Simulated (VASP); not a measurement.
# B18SeN17 (a cell with a defect) in VASP: a series of runs

B18SeN17 (a cell with a defect) is run at these levels: PBE; tasks: single point.

Everything below comes from runs of VASP 6.6.1. Logs are shortened: lines on timing, memory, paths and dates and some standing lists are left out, and cuts for length are marked.

## 1. The cell of the first run

The cell holds a defect, 36 atoms: a = 7.465 Å, b = 7.465 Å, c = 6.495 Å, α = 90.00°, β = 90.00°, γ = 120.00°.

## 2. Single point, PBE

Contents of INCAR:

```
SYSTEM = B18SeN17
PREC = Accurate
ENCUT = 520
EDIFF = 1E-6
ISMEAR = 0
SIGMA = 0.01
LREAL = Auto
LASPH = .TRUE.
NELM = 120
ALGO = Normal
ISIF = 2
LWAVE = .FALSE.
LCHARG = .TRUE.
GGA = PE
LELF = .TRUE.
LVHAR = .TRUE.
NELECT = 146.0
NBANDS = 96
GGA_COMPAT = .FALSE.
```

Contents of KPOINTS:

```
Automatic mesh
0
Gamma
  1 1 1
  0.25 0.25 0.25
```

Contents of POSCAR:

```
B18SeN17
1.0
    7.4650312809      0.0000000000      0.0000000000
   -3.7325156404      6.4649067293      0.0000000000
    0.0000000000      0.0000000000      6.4954828800
B N Se
18 17 1
Direct
    0.2089807679      0.1868681279      0.2422509924
    0.1221017930      0.1436743186      0.7542358616
    0.2047483542      0.5183531747      0.2126437379
    0.1214811467      0.4787539709      0.7521182867
    0.2042405170      0.8511449734      0.2156256310
    0.1214116662      0.8080661011      0.7553241754
    0.5330519506      0.1663515799      0.2747361469
    0.4580032631      0.1440663361      0.7764574513
    0.5339669773      0.5324674818      0.2701601773
    0.4579649165      0.4796258671      0.7736461911
    0.5393526343      0.8523843633      0.2200452841
    0.4556423662      0.8104756263      0.7459214823
    0.8779047353      0.1887567008      0.2190891226
    0.7872575629      0.1446005149      0.7641235326
    0.8746571278      0.5202518658      0.1318071234
    0.7931282950      0.4795213649      0.8705630478
    0.8779234224      0.8548563705      0.2184231679
    0.7868064792      0.8078168375      0.7632330488
    0.0114759040      0.2546397546      0.7497927798
    0.3162421427      0.0717683695      0.2466788269
    0.0131231900      0.5886706079      0.7705724048
    0.3171300698      0.4099184240      0.2400073329
    0.0110076285      0.9208777791      0.7506436182
    0.3178661709      0.7417004127      0.2167250641
    0.3445805186      0.2546307850      0.7745102555
    0.6524404368      0.0727351555      0.2325339410
    0.3458364201      0.5879044594      0.7421399514
    0.3454963030      0.9219503534      0.7484646049
    0.6528038090      0.7463661453      0.2267934832
    0.6768162634      0.2501274518      0.8018812469
    0.9872833048      0.0772748715      0.2327251259
    0.6764030657      0.5908577318      0.8014873026
    0.9875518897      0.4068129170      0.1894845466
    0.6781315381      0.9211039724      0.7458081818
    0.9879372309      0.7471513896      0.1897083347
    0.6850711034      0.4262596928      0.4128748449
```

Potentials or basis: VASP PAW PBE potentials, release 64 (B, N, Se).

Started as:

```
cat potpaw_PBE.64/B/POTCAR potpaw_PBE.64/N/POTCAR potpaw_PBE.64/Se/POTCAR > POTCAR
mpirun -np 1 vasp_std > vasp.out
```

OUTCAR:

```text
SYSTEM = B18SeN17
   PREC = Accurate
   ENCUT = 520
   EDIFF = 1E-6
   ISMEAR = 0
   LREAL = Auto
   LASPH = .TRUE.
   NELM = 120
   ISIF = 2
   GGA = PE
   NELECT = 146.0

 ion  position               nearest neighbor table
   1  0.209  0.187  0.242-  31 1.43  20 1.44  22 1.44
   2  0.122  0.144  0.754-  19 1.43  23 1.44  25 1.44
   3  0.205  0.518  0.213-  33 1.41  22 1.44  24 1.44
   4  0.121  0.479  0.752-  21 1.42  19 1.45  27 1.45
   5  0.204  0.851  0.216-  35 1.41  20 1.44  24 1.44
   6  0.121  0.808  0.755-  21 1.42  23 1.44  28 1.45
   7  0.533  0.166  0.275-  26 1.41  20 1.42  36 1.91
   8  0.458  0.144  0.776-  30 1.42  28 1.45  25 1.45
   9  0.534  0.532  0.270-  29 1.41  22 1.42  36 1.91
  10  0.458  0.480  0.774-  32 1.42  27 1.44  25 1.45
  11  0.539  0.852  0.220-  29 1.42  26 1.43  24 1.43
  12  0.456  0.810  0.746-  28 1.43  34 1.44  27 1.44
  13  0.878  0.189  0.219-  33 1.42  31 1.43  26 1.46
  14  0.787  0.145  0.764-  30 1.42  34 1.45  19 1.45
  15  0.875  0.520  0.132-  33 1.51  35 1.51  16 1.78  36 2.20
  16  0.793  0.480  0.871-  32 1.54  30 1.55  21 1.56  15 1.78
  17  0.878  0.855  0.218-  35 1.42  31 1.44  29 1.46
  18  0.787  0.808  0.763-  32 1.42  34 1.44  23 1.45
  19  0.011  0.255  0.750-   2 1.43   4 1.45  14 1.45
  20  0.316  0.072  0.247-   7 1.42   1 1.44   5 1.44
  21  0.013  0.589  0.771-   4 1.42   6 1.42  16 1.56
  22  0.317  0.410  0.240-   9 1.42   3 1.44   1 1.44
[... 12 lines left out ...]
  35  0.988  0.747  0.190-   5 1.41  17 1.42  15 1.51
  36  0.685  0.426  0.413-   9 1.91   7 1.91  15 2.20

  LATTYP: Found a hexagonal cell.
 ALAT       =     7.4650312809
 C/A-ratio  =     0.8701213211

  Lattice vectors:

 A1 = (   7.4650312809,   0.0000000000,   0.0000000000)
 A2 = (  -3.7325156404,   6.4649067293,   0.0000000000)
 A3 = (   0.0000000000,   0.0000000000,   6.4954828800)

Analysis of symmetry for initial positions (statically):
=====================================================================
 Subroutine PRICEL returns:
 Original cell was already a primitive cell.

 Routine SETGRP: Setting up the symmetry group for a
 hexagonal supercell.

 Subroutine GETGRP returns: Found  1 space group operations
 (whereof  1 operations were pure point group operations)
 out of a pool of 24 trial point group operations.

The static configuration has the point symmetry C_1 .

Analysis of symmetry for dynamics (positions and initial velocities):
=====================================================================
 Subroutine PRICEL returns:
 Original cell was already a primitive cell.

 Routine SETGRP: Setting up the symmetry group for a
 hexagonal supercell.

 Subroutine GETGRP returns: Found  1 space group operations
 (whereof  1 operations were pure point group operations)
 out of a pool of 24 trial point group operations.

The dynamic configuration has the point symmetry C_1 .

 Subroutine INISYM returns: Found  1 space group operations
 (whereof  1 operations are pure point group operations),
 and found     1 'primitive' translations

----------------------------------------------------------------------------------------

                                     Primitive cell

  volume of cell :     313.4768

  direct lattice vectors                    reciprocal lattice vectors
     7.465031281  0.000000000  0.000000000     0.133957912  0.077340636  0.000000000
    -3.732515640  6.464906729  0.000000000     0.000000000  0.154681273  0.000000000
     0.000000000  0.000000000  6.495482880     0.000000000  0.000000000  0.153953142

  length of vectors
     7.465031281  7.465031281  6.495482880     0.154681273  0.154681273  0.153953142

  position of ions in fractional coordinates (direct lattice)
     0.208980768  0.186868128  0.242250992
     0.122101793  0.143674319  0.754235862
     0.204748354  0.518353175  0.212643738
     0.121481147  0.478753971  0.752118287
     0.204240517  0.851144973  0.215625631
     0.121411666  0.808066101  0.755324175
[... 28 lines left out ...]
     0.987937231  0.747151390  0.189708335
     0.685071103  0.426259693  0.412874845

  ion indices of the primitive-cell ions
   primitive index   ion index
                 1           1
                 2           2
                 3           3
                 4           4
                 5           5
                 6           6
[... 28 lines left out ...]
                35          35
                36          36

----------------------------------------------------------------------------------------

 KPOINTS: Automatic mesh

Automatic generation of k-mesh.
 Grid dimensions read from file:
 generate k-points for:    1    1    1

 Generating k-lattice:

  Cartesian coordinates                     Fractional coordinates (reciprocal lattice)
     0.133957912  0.077340636  0.000000000     1.000000000  0.000000000  0.000000000
     0.000000000  0.154681273  0.000000000     0.000000000  1.000000000  0.000000000
     0.000000000  0.000000000  0.153953142     0.000000000  0.000000000  1.000000000

  Length of vectors
     0.154681273  0.154681273  0.153953142

  Shift w.r.t. Gamma in fractional coordinates (k-lattice)
     0.250000000  0.250000000  0.250000000

 Subroutine IBZKPT returns following result:
 ===========================================

 Found      6 irreducible k-points:

 Following reciprocal coordinates:
            Coordinates               Weight
  0.250000  0.250000  0.250000      2.000000
 -0.250000  0.500000  0.250000      2.000000
  0.500000  0.250000  0.250000      2.000000
 -0.250000 -0.250000  0.250000      2.000000
  0.250000  0.500000  0.250000      2.000000
  0.500000 -0.250000  0.250000      2.000000
   k-points           NKPTS =      6   k-points in BZ     NKDIM =      6   number of bands    NBANDS=     96
   number of dos      NEDOS =    301   number of ions     NIONS =     36
   total plane-waves  NPLWV = 150528
   dimension x,y,z NGX =    56 NGY =   56 NGZ =   48
   dimension x,y,z NGXF=   112 NGYF=  112 NGZF=   96
   ions per type =              18  17   1
   NGX,Y,Z   is equivalent  to a cutoff of  12.47, 12.47, 12.29 a.u.
   NGXF,Y,Z  is equivalent  to a cutoff of  24.94, 24.94, 24.57 a.u.
 SYSTEM =  B18SeN17
   PREC   = accura    normal or accurate (medium, high low for compatibility)
   ISTART =      0    job   : 0-new  1-cont  2-samecut
   ICHARG =      2    charge: 1-file 2-atom 10-const
   ISPIN  =      1    spin polarized calculation?
   LNONCOLLINEAR =      F non collinear calculations
   LSORBIT =      F    spin-orbit coupling
   LASPH  =      T    aspherical Exc in radial PAW
   ENCUT  =  520.0 eV  38.22 Ry    6.18 a.u.  13.88 13.88 12.08*2*pi/ulx,y,z
   NELM   =    120;   NELMIN=  2; NELMDL= -5     # of ELM steps
   EDIFF  = 0.1E-05   stopping-criterion for ELM
   LREAL  =      T    real-space projection
   EDIFFG = 0.1E-04   stopping-criterion for IOM
   NSW    =      0    number of steps for IOM
   IBRION =     -1    ionic relax: 0-MD 1-quasi-New 2-CG
   NFREE  =      0    steps in history (QN), initial steepest desc. (CG)
   ISIF   =      2    stress and relaxation
   ISYM   =      2    0-nonsym 1-usesym 2-fastsym
   POTIM  = 0.5000    time-step for ionic-motion
   TEBEG  =    0.0;   TEEND  =   0.0 temperature during run
   PSTRESS=    0.0 pullay stress
   NELECT =     146.0000    total number of electrons
   NUPDOWN=      -1.0000    fix difference up-down
   EMIN   =  10.00;   EMAX   =-10.00  energy-range for DOS
   EFERMI =   0.00;   METHOD = LEGACY
   ISMEAR =     0;   SIGMA  =   0.01  broadening in eV -4-tet -1-fermi 0-gaus
   EFERMI_NEDOS =   21; number of points for ismear=-14 and -15
   IALGO  =     38    algorithm
   IMIX   =      4    mixing-type and parameters
     AMIX     =   0.40;   BMIX     =  1.00
     AMIX_MAG =   1.60;   BMIX_MAG =  1.00
  volume/ion in A,a.u.               =       8.71        58.76
  Fermi-wavevector in a.u.,A,eV,Ry     =   1.268987  2.398039 21.909859  1.610329
  Thomas-Fermi vector in A             =   2.402053
   LORBIT       =      0    0 simple, 1 ext, 2 COOP (PROOUT), +10 PAW based schemes
   GGA     = PE    functional components
   LHFCALC =     F    Hartree Fock is set to
   AEXX    =    0.0000 exact exchange contribution
   IVDW    =     0    specifies the selected vdW correction
   LEPSILON=     F    determine dielectric tensor
   LRPA    =     F    only Hartree local field effects (RPA)
 non-spin polarized calculation
 Gauss-broadening in eV      SIGMA  =   0.01
  energy-cutoff  :      520.00
  volume of cell :      313.48
 maximum number of plane-waves:      8452
   NGX = 27   NGY = 27   NGZ = 25

 number of electron     146.0000000 magnetization

 Free energy of the ion-electron system (eV)
  ---------------------------------------------------
  ext. energy  EPLUGINS =         0.00000000
  ---------------------------------------------------
  free energy    TOTEN  =      -298.97335893 eV

  energy without entropy =     -298.97335893  energy(sigma->0) =     -298.97335893

 E-fermi :   4.8250     XC(G=0): -10.5388

 val. band max:        4.7482469852   @ k =   0.5000   0.2500   0.2500
 cond. band min:       6.6086434611   @ k =  -0.2500   0.5000   0.2500
 fundamental gap:      1.8603964759
 Fermi energy:         4.8249845352

 k-point     1 :       0.2500    0.2500    0.2500
  band No.  band energies     occupation
      1     -14.7340      2.00000
      2     -14.3252      2.00000
      3     -14.0931      2.00000
      4     -13.9054      2.00000
      5     -13.6360      2.00000
      6     -13.3519      2.00000
[... 77 lines left out ...]
     84       9.7971      0.00000
     85       9.9805      0.00000

 k-point     2 :      -0.2500    0.5000    0.2500
  band No.  band energies     occupation
      1     -14.7495      2.00000
      2     -14.2830      2.00000
      3     -14.0907      2.00000
      4     -13.9241      2.00000
      5     -13.6341      2.00000
      6     -13.3500      2.00000
[... 341 lines left out ...]
     84       9.7241      0.00000
     85      10.0339      0.00000

 k-point     6 :       0.5000   -0.2500    0.2500
  band No.  band energies     occupation
      1     -14.7330      2.00000
      2     -14.3298      2.00000
      3     -14.0925      2.00000
      4     -13.9038      2.00000
      5     -13.6348      2.00000
      6     -13.3519      2.00000
[... 77 lines left out ...]
     84       9.7943      0.00000
     85       9.9934      0.00000
 [bands above 85 left out]

------------------------ aborting loop because EDIFF is reached ----------------------------------------

  FORCE on cell =-STRESS in cart. coord.  units (eV):
  Direction    XX          YY          ZZ          XY          YZ          ZX
  --------------------------------------------------------------------------------------
  -------------------------------------------------------------------------------------
  Total       33.5865611     36.0943525     23.4694050     -3.3970795     -0.0957861     -0.1223728
  in kB      171.6606620    184.4779654    119.9519529    -17.3624478     -0.4895620     -0.6254467
  external PRESSURE =     158.6968601 kB  Pullay stress =       0.0000000 kB

 VOLUME and BASIS-vectors are now :
 -----------------------------------------------------------------------------
  energy-cutoff  :      520.00
  volume of cell :      313.48
      direct lattice vectors                 reciprocal lattice vectors
     7.465031281  0.000000000  0.000000000     0.133957912  0.077340636  0.000000000
    -3.732515640  6.464906729  0.000000000     0.000000000  0.154681273  0.000000000
     0.000000000  0.000000000  6.495482880     0.000000000  0.000000000  0.153953142

 POSITION                                       TOTAL-FORCE (eV/Angst)
 -----------------------------------------------------------------------------------
      0.86256      1.20809      1.57354        -0.158040      0.094059      0.011550
      0.37523      0.92884      4.89913         0.163392     -0.101962      0.003889
     -0.40631      3.35110      1.38122        -0.183653      0.019032     -0.050662
     -0.88010      3.09510      4.88537         0.185206     -0.050395      0.021770
     -1.65225      5.50257      1.40059        -0.016392     -0.017567     -0.034724
     -2.10978      5.22407      4.90620         0.159439     -0.085573     -0.043326
[... 28 lines left out ...]
      4.58623      4.83026      1.23225         0.056234     -0.045654      0.025118
      3.52306      2.75573      2.68182         0.052350      0.052797      0.050782
 -----------------------------------------------------------------------------------
    total drift:                                0.006734     -0.003848      0.000249

  FREE ENERGIE OF THE ION-ELECTRON SYSTEM (eV)
  ---------------------------------------------------
  free  energy   TOTEN  =      -298.9733589260 eV

  energy  without entropy=     -298.9733589260  energy(sigma->0) =     -298.97335893
```

Wall time 5.2 min (1 thread of Intel Xeon (Emerald Rapids), shared host); peak memory 0.44 GiB.

Results:

| Item | Value |
| --- | --- |
| Free energy | -298.9734 eV |
| Largest force | 0.370 eV/Å |

Forces in eV/Å, atoms in the order of the input:
```
B   -0.158  0.094  0.012
B    0.163 -0.102  0.004
B   -0.184  0.019 -0.051
B    0.185 -0.050  0.022
B   -0.016 -0.018 -0.035
B    0.159 -0.086 -0.043
B   -0.110 -0.008  0.001
B    0.124 -0.102 -0.022
B   -0.155  0.009 -0.087
B    0.196 -0.145  0.039
B   -0.133  0.142  0.067
B    0.168 -0.086 -0.005
B   -0.243  0.099  0.025
B    0.157 -0.136 -0.054
B   -0.063  0.004 -0.045
B    0.106 -0.086  0.016
B   -0.117  0.138 -0.024
B    0.199 -0.132  0.059
N   -0.198  0.056 -0.010
N    0.087  0.071 -0.052
N   -0.124  0.100  0.029
N    0.206 -0.033  0.082
N   -0.125  0.130 -0.004
N    0.071 -0.025  0.025
N   -0.134  0.045 -0.003
N    0.171 -0.132 -0.094
N   -0.267  0.101  0.016
N   -0.164  0.105 -0.076
N    0.134 -0.142  0.086
N   -0.163  0.124  0.051
N    0.289 -0.226 -0.049
N   -0.095  0.097 -0.054
N    0.149 -0.001  0.039
N   -0.225  0.169  0.057
N    0.056 -0.046  0.025
Se   0.052  0.053  0.051
```

Caveat: the cell carries a net charge on a neutralising background, which shifts energy and pressure; the cell is charged against a uniform background, so pressure and absolute levels hang on convention.

## 3. Single point, PBE

Contents of INCAR:

```
SYSTEM = B18SeN17
ALGO = Normal
EDIFF = 1E-6
ENCUT = 520
GGA = PE
GGA_COMPAT = .False.
ISIF = 2
ISMEAR = 0
LASPH = .True.
LCHARG = .False.
LREAL = Auto
LWAVE = .False.
NBANDS = 96
NELECT = 146.0
NELM = 120
PREC = Accurate
SIGMA = 0.01
```

KPOINTS is that of step 2.

Edit POSCAR of step 2 so:

```diff
@@ -2,5 +2,5 @@
 1.0
-    7.4650312809      0.0000000000      0.0000000000
-   -3.7325156404      6.4649067293      0.0000000000
-    0.0000000000      0.0000000000      6.4954828800
+    7.4650312844      0.0000000000      0.0000000000
+   -3.7325156422      6.4649067324      0.0000000000
+    0.0000000000      0.0000000000      6.4954828762
 B N Se
```

Potentials or basis: VASP PAW PBE potentials, release 64 (B, N, Se).

Started as:

```
cat potpaw_PBE.64/B/POTCAR potpaw_PBE.64/N/POTCAR potpaw_PBE.64/Se/POTCAR > POTCAR
mpirun -np 1 vasp_std > vasp.out
```

It took 9 min on 1 thread of Intel Xeon 8481C, shared host; peak memory 0.43 GiB.

It converged, with:

```yaml
Free_energy: -298.9734 eV
Largest_force: 0.370 eV/Å
```

Forces in eV/Å, atoms in the order of the input:
```
B   -0.158  0.094  0.012
B    0.163 -0.102  0.004
B   -0.184  0.019 -0.051
B    0.185 -0.050  0.022
B   -0.016 -0.018 -0.035
B    0.159 -0.086 -0.043
B   -0.110 -0.008  0.001
B    0.124 -0.102 -0.022
B   -0.155  0.009 -0.087
B    0.196 -0.145  0.039
B   -0.133  0.142  0.067
B    0.168 -0.086 -0.005
B   -0.243  0.099  0.025
B    0.157 -0.136 -0.054
B   -0.063  0.004 -0.045
B    0.106 -0.086  0.016
B   -0.117  0.138 -0.024
B    0.199 -0.132  0.059
N   -0.198  0.056 -0.010
N    0.087  0.071 -0.052
N   -0.124  0.100  0.029
N    0.206 -0.033  0.082
N   -0.125  0.130 -0.004
N    0.071 -0.025  0.025
N   -0.134  0.045 -0.003
N    0.171 -0.132 -0.094
N   -0.267  0.101  0.016
N   -0.164  0.105 -0.076
N    0.134 -0.142  0.086
N   -0.163  0.124  0.051
N    0.289 -0.226 -0.049
N   -0.095  0.097 -0.054
N    0.149 -0.001  0.039
N   -0.225  0.169  0.057
N    0.056 -0.046  0.025
Se   0.052  0.053  0.051
```

Levels at points of the mesh, in eV from the Fermi level:
| k point | band 69 | band 70 | band 71 | band 72 | band 73 | band 74 | band 75 | band 76 | band 77 | band 78 |
| --- | --- | --- | --- | --- | --- | --- | --- | --- | --- | --- |
| (0.25, 0.25, 0.25) | -2.50 | -2.18 | -1.99 | -1.66 | -0.09 | 1.80 | 2.61 | 2.69 | 3.18 | 3.35 |

Caveat: the cell carries a net charge on a neutralising background, which shifts energy and pressure; the cell is charged against a uniform background, so pressure and absolute levels hang on convention.
